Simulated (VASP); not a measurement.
Input of a VASP 6.6.1 run:

File INCAR:

```
SYSTEM = Sc
PREC = Accurate
ENCUT = 520
EDIFF = 1E-7
ISMEAR = 0
SIGMA = 0.15
LREAL = .False.
LASPH = .True.
NELM = 80
ALGO = Fast
ISIF = 2
LWAVE = .False.
LCHARG = .True.
GGA = PS
LELF = .True.
LVHAR = .True.
NBANDS = 12
```

Contents of KPOINTS:

```
regular mesh
0
Gamma
  18 18 18
  0 0 0
```

The input POSCAR:

```
Sc
1.0
    0.0000000000      2.2023850000      2.3045575000
    2.2023850000      0.0000000000      2.3045575000
    2.2023850000      2.2023850000      0.0000000000
Sc
1
Direct
    0.0000000000      0.0000000000      0.0000000000
```

Potentials or basis: VASP PAW PBE potentials, release 64 (Sc_sv).

Run with:

```bash
$ cat potpaw_PBE.64/Sc_sv/POTCAR > POTCAR
$ mpirun -np 1 vasp_std > vasp.out
```

Question: Estimate the pressure.

Answer: 3.2 GPa.

Question: Predict the band gap on the k mesh.

Answer: Zero (an odd number of electrons rules out a gap without spin polarisation).

Stress tensor (GPa, compression positive):
```
3.69 0.00 0.00
0.00 3.69 0.00
0.00 0.00 2.18
```

Caveat: the cell differs from its parent crystal (strain -0.030 along x and y, +0.015 along z); the cell stands under pressure; the PAW data sets were made with another functional, which shifts forces and pressure a little.

Time and hardware: the PBEsol single point behind this took 43 s (wall time) on one MPI rank of Intel Xeon 6975P-C (Granite Rapids). The host was shared, so the time is rough.
